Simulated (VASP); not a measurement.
Crystal: C.

```xyz
4
Lattice="1.2281 -2.1271 0.0000 1.2281 2.1271 0.0000 0.0000 0.0000 7.1733" Properties=species:S:1:pos:R:3 pbc="T T T"
C     1.2281    1.7724    5.4025
C     1.2281   -0.3547    1.7708
C     1.2281   -1.7724    1.7708
C     1.2281    0.3547    5.4025
```

- Program: VASP 6.6.1
- Task: relaxation of cell and atoms
- Functional: PBEsol
- Dispersion: D3(BJ)
- Potentials or basis: VASP PAW PBE potentials, release 64 (C)
- Cutoff: 600 eV
- k mesh: 11 × 11 × 4
- Occupations: fermi-dirac, width 0.15 eV
- Spin: no spin polarisation

At the start: pressure 0.5 GPa; volume 9.37 Å³/atom.

Where does the relaxation end?

Over 31 steps the energy falls by 5.9 meV/atom and the volume is 8.65 Å³/atom (-7.7 %); space group Fmmm (No. 69, to 0.1 Å) before and after.

The path:
```csv
step,energy change (eV),largest force (eV/Å),pressure (GPa),volume (Å³)
1,0.0000,0.0379,0.50,37.48
2,0.0009,0.1627,-3.33,37.63
3,-0.0014,0.0529,-1.22,37.54
4,-0.0043,0.0923,-1.57,37.30
5,-0.0068,0.3944,-2.26,36.77
6,-0.0072,0.3904,-2.23,36.74
7,-0.0085,0.3783,-2.19,36.63
8,-0.0109,0.3542,-2.11,36.40
9,-0.0151,0.3058,-1.90,35.96
10,-0.0209,0.2088,-1.44,35.08
11,-0.0164,0.0211,-0.15,33.31
12,-0.0222,0.1528,-1.15,34.57
13,-0.0222,0.1321,-1.02,34.38
14,-0.0231,0.0406,-0.57,34.45
15,-0.0233,0.0362,-0.24,34.49
16,-0.0233,0.0424,-0.21,34.50
17,-0.0233,0.0216,-0.06,34.50
18,-0.0233,0.0137,0.07,34.49
19,-0.0234,0.0140,0.06,34.50
20,-0.0234,0.0136,-0.03,34.51
21,-0.0234,0.0150,-0.18,34.52
22,-0.0234,0.0142,-0.09,34.51
23,-0.0234,0.0140,-0.08,34.51
24,-0.0234,0.0127,-0.08,34.51
25,-0.0235,0.0119,-0.06,34.52
26,-0.0235,0.0114,-0.03,34.52
27,-0.0236,0.0160,0.02,34.54
28,-0.0237,0.0350,0.14,34.56
29,-0.0237,0.0224,0.12,34.57
30,-0.0238,0.0097,0.04,34.58
31,-0.0238,0.0063,0.00,34.58
```

Final structure:
```
C
1.0
     1.22956   -2.12930    0.00000
     1.22956    2.12930    0.00000
     0.00000    0.00000    6.60403
C
4
Direct
  0.08329 0.91671 0.75006
  0.58329 0.41671 0.24994
  0.91671 0.08329 0.24994
  0.41671 0.58329 0.75006
```

Caveat: the PAW data sets were made with another functional, which shifts forces and pressure a little.

The PBEsol+D3(BJ) cell relaxation behind this (4 atoms in its input) took 5 min of wall time on one MPI rank of AMD EPYC 9R45 (Zen 5). Command: `mpirun -np 1 vasp_std > vasp.out`. The host was shared with other jobs.
